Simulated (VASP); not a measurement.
Set up this calculation in VASP 6.6.1, as the native input.

* Task: single point
* Functional: PBE
* Dispersion: D3(BJ)
* Potentials or basis: VASP PAW PBE potentials, release 64 (Ti_sv, Cl)
* Cutoff: 400 eV
* k mesh: 1 × 1 × 1
* Occupations: gaussian, width 0.005 eV
* Spin: no spin polarisation
* Dipole correction: no
* Further INCAR settings: ALGO = Normal; EDIFF = 1e-06; NBANDS = 28; NELMDL = -8

The structure of TiCl4 lies in POSCAR:

```
TiCl4
1.0
   13.8709050016      0.0000000000      0.0000000000
    0.0000000000     14.3709050016      0.0000000000
    0.0000000000      0.0000000000     14.8709050016
Ti Cl
1 4
Direct
    0.5027134007      0.5044472752      0.5007396477
    0.3474348238      0.5114624648      0.4784078044
    0.5730280672      0.4506274782      0.3802045642
    0.5575134437      0.6434797555      0.5302360651
    0.5325610246      0.4123519864      0.6140358587
```

These files were run (other wordings do the same):

INCAR

```
PREC = Accurate
ENCUT = 400
EDIFF = 1E-6
ISMEAR = 0
SIGMA = 0.005
LREAL = F
LASPH = T
NELM = 120
ALGO = Normal
ISIF = 2
LWAVE = F
LCHARG = F
GGA = PE
IVDW = 12
NBANDS = 28
GGA_COMPAT = F
NELMDL = -8
```

KPOINTS

```
regular mesh
0
Gamma
  1 1 1
```

Potentials or basis: VASP PAW PBE potentials, release 64 (Ti_sv, Cl).

Launch:

```sh
$ cat potpaw_PBE.64/Ti_sv/POTCAR potpaw_PBE.64/Cl/POTCAR > POTCAR
$ mpirun -np 1 vasp_gam > vasp.out
```

It gave:

* Largest force: 0.016 eV/Å
* Gap between the frontier levels: 3.65 eV
* Dispersion energy per atom: -0.046 eV

It took 3.7 min on 1 thread of Intel Xeon 8481C (shared host), peak memory 1.3 GiB.
